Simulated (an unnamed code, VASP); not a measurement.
# NaCl: VASP beside the unnamed code

```xyz
2
Lattice="0.0000 2.8434 2.8434 2.8434 0.0000 2.8434 2.8434 2.8434 0.0000" Properties=species:S:1:pos:R:3 pbc="T T T"
Na    0.0000    0.0000    0.0000
Cl    2.8434    2.8434    2.8434
```

Alike in both runs: task relaxation of cell and atoms; functional LDA; k mesh 6 × 6 × 6; occupations gaussian, width 0.02 eV; no spin polarisation.

|  | VASP | unnamed code |
| --- | --- | --- |
| version | VASP 6.6.1 | unnamed code |
| potentials or method | VASP PAW LDA potentials, release 64 (Na_pv, Cl), cutoff 500 eV | scalar-relativistic, plane waves, PAW |
| valence electrons in the cell | 14 | 16 |

```tsv
	VASP	unnamed code	unnamed code less VASP
gap on the k mesh at the Fermi level, each at its own relaxed structure (eV)	5.08	5.08	-0.005
relaxed volume (Å³/atom)	20.39	20.39	+0.002
relaxed cell length with the largest relative difference (Å)	3.864	3.864	+0.0001
```

LDA's correlation is that of Perdew and Zunger in VASP and of Perdew and Wang (1992) in the unnamed code. VASP's potentials hold 14 valence electrons a cell and the unnamed code's 16, so a difference there can come from the potentials and not from the codes.

Cost of the runs:

|  | VASP | unnamed code |
| --- | --- | --- |
| wall time | not given | 1.1 s |
| run on | 1 core | 4 threads |
| processor | Intel Xeon Platinum 8488C (Sapphire Rapids) | Intel Xeon 6975P-C (Granite Rapids) |
| launch command | `mpirun -np 1 vasp_std > vasp.out` | `dft run input.yaml --threads 4 --pin off --max-ram 10240MiB --backend cpu --events-out ev --progress --plain --runs-dir out` |

Each time is that of a single run on a shared host, so it is rough. The unnamed code's time covers its whole relaxation, of 6 steps. The unnamed code was a development build. These times show the scale of the cost.
